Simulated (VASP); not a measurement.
# N (P6/mmm) in VASP: single point with LDA

Aim: the single point of N with LDA.

All numbers are computed with VASP 6.6.1; they aren't measurements. Logs are shortened: lines on timing, memory, paths and dates and some standing lists are left out, and cuts for length are marked.

## 1. The cell of the first run

The structure is hexagonal, space group P6/mmm (No. 191). The conventional cell has a = 3.209 Å, b = 3.209 Å, c = 2.758 Å, α = 90.00°, β = 90.00°, γ = 120.00°. Within 3.6 Å of N (site symmetry 6/mmm) lie 8 N at 2.76 to 3.21 Å.

## 2. Single point, LDA

The input, INCAR:

```
SYSTEM = N
PREC = Accurate ; ENCUT = 600
EDIFF = 1E-6 ; ISMEAR = 1
SIGMA = 0.15 ; LREAL = .False.
LASPH = .True. ; NELM = 120
ALGO = Normal ; ISIF = 2
LWAVE = .False. ; LCHARG = .False.
NBANDS = 12 ; GGA_COMPAT = .False.
```

The input, KPOINTS:

```
regular mesh
0
Gamma
  8 8 4
  0 0 0
```

The input, POSCAR:

```
N
1.0
    3.2090220000      0.0000000000      0.0000000000
   -1.6045110000      2.7790940000      0.0000000000
    0.0000000000      0.0000000000      5.5169190000
N
2
Direct
    0.0000000000      0.0000000000      0.0000000000
    0.0000000000      0.0000000000      0.5000000000
```

Potentials or basis: VASP PAW LDA potentials, release 64 (N).

The run is started by

```bash
$ cat potpaw_LDA.64/N/POTCAR > POTCAR
$ mpirun -np 1 vasp_std > vasp.out
```

OUTCAR:

```text
SYSTEM = N
   PREC = Accurate
   ENCUT = 600
   EDIFF = 1E-6
   ISMEAR = 1
   LREAL = .False.
   LASPH = .True.
   NELM = 120
   ISIF = 2

 ion  position               nearest neighbor table
   1  0.000  0.000  0.000-
   2  0.000  0.000  0.500-

  LATTYP: Found a hexagonal cell.
 ALAT       =     3.2090220000
 C/A-ratio  =     1.7191901458

  Lattice vectors:

 A1 = (   3.2090220000,   0.0000000000,   0.0000000000)
 A2 = (  -1.6045110000,   2.7790940000,   0.0000000000)
 A3 = (   0.0000000000,   0.0000000000,   5.5169190000)

Analysis of symmetry for initial positions (statically):
=====================================================================
 Subroutine PRICEL returns following result:

  LATTYP: Found a hexagonal cell.
 ALAT       =     3.2090220000
 C/A-ratio  =     0.8595950729

  Lattice vectors:

 A1 = (   3.2090220000,   0.0000000000,   0.0000000000)
 A2 = (  -1.6045110000,   2.7790940000,   0.0000000000)
 A3 = (   0.0000000000,   0.0000000000,   2.7584595000)

   2 primitive cells build up your supercell.

 Routine SETGRP: Setting up the symmetry group for a
 hexagonal supercell.

 Subroutine GETGRP returns: Found 24 space group operations
 (whereof 24 operations were pure point group operations)
 out of a pool of 24 trial point group operations.

The static configuration has the point symmetry D_6h.

Analysis of symmetry for dynamics (positions and initial velocities):
=====================================================================
 Subroutine PRICEL returns following result:

  LATTYP: Found a hexagonal cell.
 ALAT       =     3.2090220000
 C/A-ratio  =     0.8595950729

  Lattice vectors:

 A1 = (   3.2090220000,   0.0000000000,   0.0000000000)
 A2 = (  -1.6045110000,   2.7790940000,   0.0000000000)
 A3 = (   0.0000000000,   0.0000000000,   2.7584595000)

   2 primitive cells build up your supercell.

 Routine SETGRP: Setting up the symmetry group for a
 hexagonal supercell.

 Subroutine GETGRP returns: Found 24 space group operations
 (whereof 24 operations were pure point group operations)
 out of a pool of 24 trial point group operations.

The dynamic configuration has the point symmetry D_6h.

 Subroutine INISYM returns: Found 24 space group operations
 (whereof 24 operations are pure point group operations),
 and found     2 'primitive' translations

----------------------------------------------------------------------------------------

                                     Primitive cell

  volume of cell :      24.6004

  direct lattice vectors                    reciprocal lattice vectors
     3.209022000  0.000000000  0.000000000     0.311621422  0.179914749  0.000000000
    -1.604511000  2.779094000  0.000000000     0.000000000  0.359829498  0.000000000
     0.000000000  0.000000000  2.758459500     0.000000000  0.000000000  0.362521183

  length of vectors
     3.209022000  3.209021504  2.758459500     0.359829443  0.359829498  0.362521183

  position of ions in fractional coordinates (direct lattice)
     0.000000000  0.000000000  0.000000000

  ion indices of the primitive-cell ions
   primitive index   ion index
                 1           1

----------------------------------------------------------------------------------------

 KPOINTS: regular mesh

Automatic generation of k-mesh.
 Grid dimensions read from file:
 generate k-points for:    8    8    4

 Generating k-lattice:

  Cartesian coordinates                     Fractional coordinates (reciprocal lattice)
     0.038952678  0.022489344  0.000000000     0.125000000  0.000000000  0.000000000
     0.000000000  0.044978687  0.000000000     0.000000000  0.125000000  0.000000000
     0.000000000  0.000000000  0.045315148     0.000000000  0.000000000  0.250000000

  Length of vectors
     0.044978680  0.044978687  0.045315148

  Shift w.r.t. Gamma in fractional coordinates (k-lattice)
     0.000000000  0.000000000  0.000000000

 Subroutine IBZKPT returns following result:
 ===========================================

 Found     30 irreducible k-points:

 Following reciprocal coordinates:
            Coordinates               Weight
  0.000000  0.000000  0.000000      1.000000
  0.125000 -0.000000  0.000000      6.000000
  0.250000 -0.000000  0.000000      6.000000
  0.375000 -0.000000  0.000000      6.000000
  0.500000 -0.000000  0.000000      3.000000
  0.125000  0.125000  0.000000      6.000000
[... 16 lines left out ...]
  0.250000 -0.000000  0.500000      6.000000
  0.375000 -0.000000  0.500000      6.000000
 [... further k-points ...]
   k-points           NKPTS =     30   k-points in BZ     NKDIM =     30   number of bands    NBANDS=     12
   number of dos      NEDOS =    301   number of ions     NIONS =      2
   total plane-waves  NPLWV =  37632
   dimension x,y,z NGX =    28 NGY =   28 NGZ =   48
   dimension x,y,z NGXF=    56 NGYF=   56 NGZF=   96
   ions per type =               2
   NGX,Y,Z   is equivalent  to a cutoff of  14.51, 14.51, 14.46 a.u.
   NGXF,Y,Z  is equivalent  to a cutoff of  29.01, 29.01, 28.93 a.u.
 SYSTEM =  N
   PREC   = accura    normal or accurate (medium, high low for compatibility)
   ISTART =      0    job   : 0-new  1-cont  2-samecut
   ICHARG =      2    charge: 1-file 2-atom 10-const
   ISPIN  =      1    spin polarized calculation?
   LNONCOLLINEAR =      F non collinear calculations
   LSORBIT =      F    spin-orbit coupling
   LASPH  =      T    aspherical Exc in radial PAW
   ENCUT  =  600.0 eV  44.10 Ry    6.64 a.u.   6.41  6.41 11.02*2*pi/ulx,y,z
   NELM   =    120;   NELMIN=  2; NELMDL= -5     # of ELM steps
   EDIFF  = 0.1E-05   stopping-criterion for ELM
   LREAL  =      F    real-space projection
   EDIFFG = 0.1E-04   stopping-criterion for IOM
   NSW    =      0    number of steps for IOM
   IBRION =     -1    ionic relax: 0-MD 1-quasi-New 2-CG
   NFREE  =      0    steps in history (QN), initial steepest desc. (CG)
   ISIF   =      2    stress and relaxation
   ISYM   =      2    0-nonsym 1-usesym 2-fastsym
   POTIM  = 0.5000    time-step for ionic-motion
   TEBEG  =    0.0;   TEEND  =   0.0 temperature during run
   PSTRESS=    0.0 pullay stress
   NELECT =      10.0000    total number of electrons
   NUPDOWN=      -1.0000    fix difference up-down
   EMIN   =  10.00;   EMAX   =-10.00  energy-range for DOS
   EFERMI =   0.00;   METHOD = LEGACY
   ISMEAR =     1;   SIGMA  =   0.15  broadening in eV -4-tet -1-fermi 0-gaus
   EFERMI_NEDOS =   21; number of points for ismear=-14 and -15
   IALGO  =     38    algorithm
   IMIX   =      4    mixing-type and parameters
     AMIX     =   0.40;   BMIX     =  1.00
     AMIX_MAG =   1.60;   BMIX_MAG =  1.00
  volume/ion in A,a.u.               =      24.60       166.01
  Fermi-wavevector in a.u.,A,eV,Ry     =   0.962537  1.818931 12.605485  0.926477
  Thomas-Fermi vector in A             =   2.092004
   LORBIT       =      0    0 simple, 1 ext, 2 COOP (PROOUT), +10 PAW based schemes
   GGA     = CA    functional components
   LHFCALC =     F    Hartree Fock is set to
   AEXX    =    0.0000 exact exchange contribution
   IVDW    =     0    specifies the selected vdW correction
   LEPSILON=     F    determine dielectric tensor
   LRPA    =     F    only Hartree local field effects (RPA)
 non-spin polarized calculation
 Methfessel and Paxton  Order N= 1 SIGMA  =   0.15
  energy-cutoff  :      600.00
  volume of cell :       49.20
 maximum number of plane-waves:      1658
 NGX is ok and might be reduce to    28
   NGX = 13   NGY = 13   NGZ = 23

 number of electron      10.0000001 magnetization

 Free energy of the ion-electron system (eV)
  ---------------------------------------------------
  ext. energy  EPLUGINS =         0.00000000
  ---------------------------------------------------
  free energy    TOTEN  =        -4.04298933 eV

  energy without entropy =       -4.03192728  energy(sigma->0) =       -4.03930198

 E-fermi :  -4.2364     XC(G=0):  -7.6126

 val. band max:       -4.2466449784   @ k =   0.3750  -0.0000   0.5000
 cond. band min:      -4.2208975819   @ k =   0.3750   0.1250   0.2500
 fundamental gap:      0.0257473965
 Fermi energy:        -4.2364018909

 k-point     1 :       0.0000    0.0000    0.0000
  band No.  band energies     occupation
      1     -16.4590      2.00000
      2     -15.5353      2.00000
      3      -6.1783      2.00000
      4      -3.6479     -0.00000
      5      -3.6479     -0.00000
      6      -3.2848     -0.00000
      7      -3.2848     -0.00000
      8      -2.9546     -0.00000
      9       3.7407      0.00000
     10       7.9170      0.00000
     11       8.7243      0.00000
     12      13.8659      0.00000

 k-point     2 :       0.1250   -0.0000    0.0000
  band No.  band energies     occupation
      1     -16.3737      2.00000
      2     -15.4660      2.00000
      3      -6.0837      2.00000
      4      -4.0248     -0.06275
      5      -3.7125     -0.00001
      6      -3.5480     -0.00000
      7      -3.3356     -0.00000
      8      -2.9272     -0.00000
      9       4.1992      0.00000
     10       7.7822      0.00000
     11       9.1571      0.00000
     12      12.8695      0.00000

 k-point     3 :       0.2500   -0.0000    0.0000
  band No.  band energies     occupation
      1     -16.1568      2.00000
      2     -15.2911      2.00000
      3      -5.8444      2.00000
      4      -4.8412      2.00000
      5      -4.1511      0.18916
      6      -3.8638     -0.00249
      7      -3.4554     -0.00000
      8      -2.8606     -0.00000
      9       5.2789      0.00000
     10       7.4594      0.00000
     11      10.2092      0.00000
     12      10.6215      0.00000
[... 286 lines left out ...]
 k-point    23 :       0.2500   -0.0000    0.5000
  band No.  band energies     occupation
      1     -15.7586      2.00000
      2     -15.7586      2.00000
      3      -4.6235      2.00160
      4      -4.6235      2.00160
      5      -4.3205      1.80305
      6      -4.3205      1.80305
      7      -3.6650     -0.00000
      8      -3.6650     -0.00000
      9       6.1975      0.00000
     10       6.1975      0.00000
     11      11.4482      0.00000
     12      11.4482      0.00000

 k-point    24 :       0.3750   -0.0000    0.5000
  band No.  band energies     occupation
      1     -15.5444      2.00000
      2     -15.5444      2.00000
      3      -5.1873      2.00000
      4      -5.1873      2.00000
      5      -4.2466      1.11528
      6      -4.2466      1.11528
      7      -3.7968     -0.00027
      8      -3.7968     -0.00027
      9       7.0507      0.00000
     10       7.0507      0.00000
     11       9.6369      0.00000
     12       9.6369      0.00000

 [... further k-points ...]
[... 5 lines left out ...]
  --------------------------------------------------------------------------------------
  -------------------------------------------------------------------------------------
  Total       -4.8667944     -4.8667924     -6.3748029      0.0000000      0.0000000      0.0000000
  in kB     -158.4824003   -158.4823349   -207.5892248      0.0000000      0.0000000      0.0000000
  external PRESSURE =    -174.8513200 kB  Pullay stress =       0.0000000 kB

 VOLUME and BASIS-vectors are now :
 -----------------------------------------------------------------------------
  energy-cutoff  :      600.00
  volume of cell :       49.20
      direct lattice vectors                 reciprocal lattice vectors
     3.209022000  0.000000000  0.000000000     0.311621422  0.179914749  0.000000000
    -1.604511000  2.779094000  0.000000000     0.000000000  0.359829498  0.000000000
     0.000000000  0.000000000  5.516919000     0.000000000  0.000000000  0.181260591

 POSITION                                       TOTAL-FORCE (eV/Angst)
 -----------------------------------------------------------------------------------
      0.00000      0.00000      0.00000         0.000000      0.000000      0.000000
      0.00000      0.00000      2.75846         0.000000      0.000000     -0.000000
 -----------------------------------------------------------------------------------
    total drift:                               -0.000000     -0.000000      0.000000

  FREE ENERGIE OF THE ION-ELECTRON SYSTEM (eV)
  ---------------------------------------------------
  free  energy   TOTEN  =        -4.0429893328 eV

  energy  without entropy=       -4.0319272779  energy(sigma->0) =       -4.03930198
```

It took 27 s on 1 thread of Intel Xeon 8259CL, shared host; peak memory 0.15 GiB.

What came out:

```
Free energy            : -4.0430 eV
Pressure               : -17.5 GPa
Band gap on the k mesh : zero (band 5 reaches -3.47 eV, above the bottom of band 6 at -4.77 eV)
```
